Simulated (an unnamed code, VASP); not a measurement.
**AgCl: VASP beside the unnamed code**

```
Ag Cl
1.0
     0.00000    2.73500    2.73500
     2.73500    0.00000    2.73500
     2.73500    2.73500    0.00000
Ag Cl
1 1
Direct
  0.00000 0.00000 0.00000
  0.50000 0.50000 0.50000
```

Alike in both runs: task single point; functional PBE-based screened hybrid with a share of 0.25 of exact exchange and HFSCREEN = 0.1; k mesh 4 × 4 × 4; occupations fermi-dirac, width 0.05 eV; no spin polarisation.

```csv
,VASP,unnamed code
version,VASP 6.6.1,unnamed code
potentials or method,"VASP PAW PBE potentials, release 64 (Ag, Cl)",unnamed-code PAW
plane-wave cutoff (eV),520,420
valence electrons in the cell,18,26
```

```tsv
	VASP	unnamed code	unnamed code less VASP
gap on the k mesh at the Fermi level (eV)	2.74	2.74	+0.001
least direct gap on the mesh (eV)	5.18	5.17	-0.012
pressure (GPa)	3.4	3.7	+0.33
```

VASP's potentials were made for PBE, not for PBE-based screened hybrid. The functional is the same, so the differences come from potentials, cutoffs and numerics. VASP's potentials hold 18 valence electrons a cell and the unnamed code's 26, so a difference there can come from the potentials and not from the codes.

The k mesh is coarse, so the values compare programs but aren't converged.

Time and hardware:

|  | VASP | unnamed code |
| --- | --- | --- |
| wall time | not given | 6.1 s |
| run on | 1 core | 2 threads |
| processor | Intel Xeon Platinum 8259CL (Skylake/Cascade Lake) | Arm Neoverse V2 |
| launch command | `mpirun -np 1 vasp_std > vasp.out` | `dft run input.yaml --threads 2 --pin off --max-ram 5632MiB --backend cpu --events-out ev --progress --plain --runs-dir out` |

Each time is that of a single run on a host shared with other jobs, which can slow it. A run may also have computed things that aren't shown. The unnamed code was a development build. These times show the scale of the cost.
